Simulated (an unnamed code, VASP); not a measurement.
Given: the input of a run of the unnamed code on Ca.

The input input.yaml:

```yaml
crystal:
  lattice:
    - [-2.24, 2.24, 2.24]
    - [2.24, -2.24, 2.24]
    - [2.24, 2.24, -2.24]
  atoms:
    - { symbol: Ca, position: [0.0, 0.0, 0.0] }
kpoints:
  mp_grid: { grid: [8, 8, 8] }
scf:
  occupations: { method: fermi_dirac, width: 0.05 }
hamiltonian:
  xc: lda
  pseudopotentials: { kind: all_electron, lapw: { basis_error: 0.001 } }
output:
  forces: true
  stress: true
relax:
  f_tol: 0.01
  max_steps: 60
  cell: {}
```

Potentials or basis: all-electron LAPW, scalar-relativistic.

Run with:

```console
$ dft run input.yaml --threads 1 --pin off --max-ram 3072MiB --backend cpu --events-out ev --progress --plain --runs-dir out
```

Question: Translate it to VASP 6.6.1. Potentials there: VASP PAW LDA potentials, release 64 (Ca_sv).

Answer: As run (the cutoff follows the program's own potentials):

INCAR

```
SYSTEM = Ca
PREC = Accurate ; ENCUT = 600
EDIFF = 1E-7 ; ISMEAR = -1
SIGMA = 0.05 ; LREAL = .False.
LASPH = .True. ; NELM = 60
ALGO = Normal ; ISIF = 3
LWAVE = .False. ; LCHARG = .False.
IBRION = 2 ; NSW = 80
EDIFFG = -0.01
```

The input KPOINTS:

```
Automatic mesh
0
Gamma
  8 8 8
  0 0 0
```

The input POSCAR:

```
Ca
1.0
   -2.2400000000      2.2400000000      2.2400000000
    2.2400000000     -2.2400000000      2.2400000000
    2.2400000000      2.2400000000     -2.2400000000
Ca
1
Direct
    0.0000000000      0.0000000000      0.0000000000
```

Potentials or basis: VASP PAW LDA potentials, release 64 (Ca_sv).

Run with:

```bash
$ cat potpaw_LDA.64/Ca_sv/POTCAR > POTCAR
$ mpirun -np 1 vasp_std > vasp.out
```

Both were run:

|  | VASP | unnamed code | unnamed code less VASP |
| --- | --- | --- | --- |
| relaxed volume (Å³/atom) | 37.55 | 37.52 | -0.023 |
| relaxed cell length with the largest relative difference (Å) | 3.654 | 3.653 | -0.0007 |

LDA's correlation is that of Perdew and Zunger in VASP and of Perdew and Wang (1992) in the unnamed code. The unnamed code ran all-electron here, and VASP with PAW potentials.

Noted on VASP's run: the volume moved by over 15 %. Noted on the unnamed code's run: the volume moved by over 15 %.

Cost of the runs:

- unnamed code: 3.9 s of wall time on 1 thread of an Arm Neoverse V2, started by `dft run input.yaml --threads 1 --pin off --max-ram 3072MiB --backend cpu --events-out ev --progress --plain --runs-dir out`.

Each time is that of a single run on a shared host, so it is rough. The unnamed code's time covers its whole relaxation, of 6 steps. The unnamed code was a development build. These times show the scale of the cost.
